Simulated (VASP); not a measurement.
Crystal: In2SbSe3.

```xyz
6
Lattice="6.4869 0.0000 0.0000 -3.2434 5.6178 0.0000 0.0000 0.0000 4.3926" Properties=species:S:1:pos:R:3 pbc="T T T"
In    0.0000    3.7452    0.0000
In    3.2434    1.8726    0.0000
Sb    0.0000    0.0000    0.0000
Se    3.2434    0.0000    2.1963
Se   -1.6217    2.8089    2.1963
Se    1.6217    2.8089    2.1963
```

The cell was generated, and may not be a known phase.

- Program: VASP 6.6.1
- Task: relaxation of cell and atoms
- Functional: PBE
- Potentials or basis: VASP PAW PBE potentials, release 64 (In_d, Sb, Se)
- Cutoff: 600 eV
- k mesh: 6 × 6 × 8
- Occupations: gaussian, width 0.1 eV
- Spin: no spin polarisation

At the start: pressure 1.0 GPa; volume 26.68 Å³/atom.

Q: How do energy, volume and symmetry change on relaxing?

A: Over 13 steps the energy falls by 258.1 meV/atom and the volume is 28.50 Å³/atom (+6.8 %); space group P6/mmm (No. 191, to 0.1 Å) before and after.

Step by step:
| step | energy change (eV) | largest force (eV/Å) | pressure (GPa) | volume (Å³) |
| --- | --- | --- | --- | --- |
| 1 | 0.0000 | 0.0000 | 1.00 | 160.07 |
| 2 | -0.2057 | 0.0000 | 0.06 | 163.89 |
| 3 | -0.8787 | 0.0000 | -1.72 | 173.08 |
| 4 | -1.3317 | 0.0000 | -3.04 | 188.38 |
| 5 | -1.3873 | 0.0000 | -2.96 | 183.34 |
| 6 | -1.4708 | 0.0000 | -2.28 | 181.31 |
| 7 | -1.4790 | 0.0000 | -2.00 | 180.58 |
| 8 | -1.5156 | 0.0000 | -1.44 | 177.45 |
| 9 | -1.5476 | 0.0000 | -0.29 | 172.03 |
| 10 | -1.5486 | 0.0000 | -0.02 | 170.87 |
| 11 | -1.5486 | 0.0000 | -0.06 | 171.06 |
| 12 | -1.5486 | 0.0000 | -0.04 | 171.03 |
| 13 | -1.5486 | 0.0000 | -0.03 | 171.00 |

Final structure:
```
In Sb Se
1.0
     7.34943    0.00000    0.00000
    -3.67471    6.36479    0.00000
     0.00000    0.00000    3.65561
In Sb Se
2 1 3
Direct
  0.33333 0.66667 0.00000
  0.66667 0.33333 0.00000
  0.00000 0.00000 0.00000
  0.50000 0.00000 0.50000
  0.00000 0.50000 0.50000
  0.50000 0.50000 0.50000
```

Caveat: a cell axis changed by over 15 % at a fixed basis, so the end point is rough; an odd number of electrons without spin polarisation forces a metal; a magnetic or distorted state may lie lower.

Cost: the PBE cell relaxation behind this (6 atoms in its input) took 18 min on one MPI rank of Intel Xeon 6975P-C (Granite Rapids). Command: `mpirun -np 1 vasp_std > vasp.out`. The host was shared, so the time is rough.
